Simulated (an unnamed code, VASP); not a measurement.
**PtSe2: VASP beside the unnamed code**

Contents of POSCAR:

```
PtSe2
1.0
    3.7069206406      0.0000000000      0.0000000000
   -1.8534603203      3.2102874446      0.0000000000
    0.0000000000      0.0000000000     18.6490969581
Se Pt
2 1
Direct
    0.3333333333      0.6666666667      0.4289751948
    0.6666666667      0.3333333333      0.5710248052
    0.0000000000      0.0000000000      0.5000000000
```

Contents of INCAR.step1:

```
SYSTEM = PtSe2
PREC = Accurate ; ENCUT = 400
EDIFF = 1E-5 ; ISMEAR = 0
SIGMA = 0.03 ; LREAL = .False.
LASPH = .True. ; NELM = 120
ALGO = Normal ; ISIF = 2
LWAVE = .True. ; LCHARG = .False.
LDIPOL = .True. ; IDIPOL = 3
DIPOL = 0.5 0.5 0.500 ; GGA = PE
NBANDS = 18 ; GGA_COMPAT = .False.
NELMDL = -8
```

File INCAR.step2:

```
SYSTEM = PtSe2
PREC = Accurate ; ENCUT = 400
EDIFF = 1E-6 ; ISMEAR = 0
SIGMA = 0.03 ; LREAL = .False.
LASPH = .True. ; NELM = 120
ALGO = Normal ; ISIF = 2
LWAVE = .False. ; LCHARG = .False.
LDIPOL = .True. ; IDIPOL = 3
DIPOL = 0.5 0.5 0.500 ; GGA = PE
LHFCALC = .True. ; AEXX = 0.25
PRECFOCK = Normal ; ISTART = 1
NBANDS = 18 ; GGA_COMPAT = .False.
```

File KPOINTS:

```
regular mesh
0
Gamma
  6 6 1
  0 0 0
```

Input for the unnamed code:

```yaml
crystal:
  lattice:
    - [3.7069206406, 0.0, 0.0]
    - [-1.8534603203, 3.2102874446, 0.0]
    - [0.0, 0.0, 18.6490969581]
  atoms:
    - { symbol: Se, position: [0.3333333333, 0.6666666667, 0.4289751948] }
    - { symbol: Pt, position: [0.0, 0.0, 0.5] }
    - { symbol: Se, position: [0.6666666667, 0.3333333333, 0.5710248052] }
basis:
  ecutwfc: 420
kpoints:
  mp_grid: { grid: [6, 6, 1] }
hamiltonian:
  xc: pbe0
  pseudopotentials: { kind: paw, paw: { folder: soft_1 } }
scf:
  occupations: { method: gaussian, width: 0.03 }
  n_extra_bands: 7
  max_iter: 160
output:
  eigenvalues: true
  write_density: true
  write_potential: true
  elf: true
  volumetric_format: npy
efield:
  axis: 3
  dipole_correction: true
```

Alike in both runs: task single point; functional PBE0; k mesh 6 × 6 × 1; occupations gaussian, width 0.03 eV; no spin polarisation.

```csv
,VASP,unnamed code
version,VASP 6.6.1,unnamed code
potentials or method,"VASP PAW PBE potentials, release 64 (Se, Pt)","scalar-relativistic, plane waves, PAW"
plane-wave cutoff (eV),400,420
valence electrons in the cell,22,50
```

|  | VASP | unnamed code | unnamed code less VASP |
| --- | --- | --- | --- |
| gap on the k mesh at the Fermi level (eV) | 2.85 | 2.84 | -0.012 |
| least direct gap on the mesh (eV) | 3.02 | 3.01 | -0.015 |

VASP's potentials hold 22 valence electrons a cell and the unnamed code's 50, so a difference there can come from the potentials and not from the codes. The unnamed code's warnings: xc potential rough in thin density.

Spin-orbit coupling is off throughout.

How long it took:

- unnamed code: 43 s of wall time on 4 threads of an Arm Neoverse V1, started by `dft run input.yaml --threads 4 --pin off --max-ram 12288MiB --backend cpu --events-out ev --progress --plain --runs-dir out`.

Each time is that of a single run on a host shared with other jobs, which can slow it. A time includes anything else that the run computed. The unnamed code was a development build.
